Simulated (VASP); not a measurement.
Crystal: PbS.

```
Pb S
1.0
     0.00000    2.96575    2.96575
     2.96575    0.00000    2.96575
     2.96575    2.96575    0.00000
Pb S
1 1
Direct
  0.00000 0.00000 0.00000
  0.50000 0.50000 0.50000
```

Program: VASP 6.6.1. Alike in all runs: task single point; potentials or basis VASP PAW PBE potentials, release 64 (Pb_d, S); cell as given; cutoff (eV) 520.

**Question.** Order these runs on this cell by their pressure, lowest first.
A. level PBEsol+D3(BJ); spin non-collinear, zero start, SOC; k mesh 6 × 6 × 6; smearing gaussian 0.01 eV
B. level PBEsol-based screened hybrid with 25 % exact exchange; spin off; k mesh 4 × 4 × 4; smearing fermi-dirac 0.05 eV; grid for exact exchange (PRECFOCK) Normal; share of exact exchange 0.25; screening parameter 0.207 1/Å
C. level PBE0; spin off; k mesh 4 × 4 × 4; smearing fermi-dirac 0.05 eV; grid for exact exchange (PRECFOCK) Normal; share of exact exchange 0.25

**Answer.** A (-3.7 GPa), B (-0.9 GPa), C (1.0 GPa).

Caveats: some runs use coarse meshes; the PAW data sets were made with another functional, which shifts forces and pressure a little; the cell stands under tension (at least some runs).

Cost: 3 timed runs behind this (inputs of 2 atoms) took 29 s to 17 min of wall time each, on one MPI rank of Intel Xeon 6975P-C (Granite Rapids) or Intel Xeon Platinum 8259CL (Skylake/Cascade Lake). For example: PBEsol+D3(BJ) single point with spin-orbit coupling, 29 s; PBE0 single point, 14 min. This isn't a like-for-like benchmark. The hosts were shared, so the times are rough.
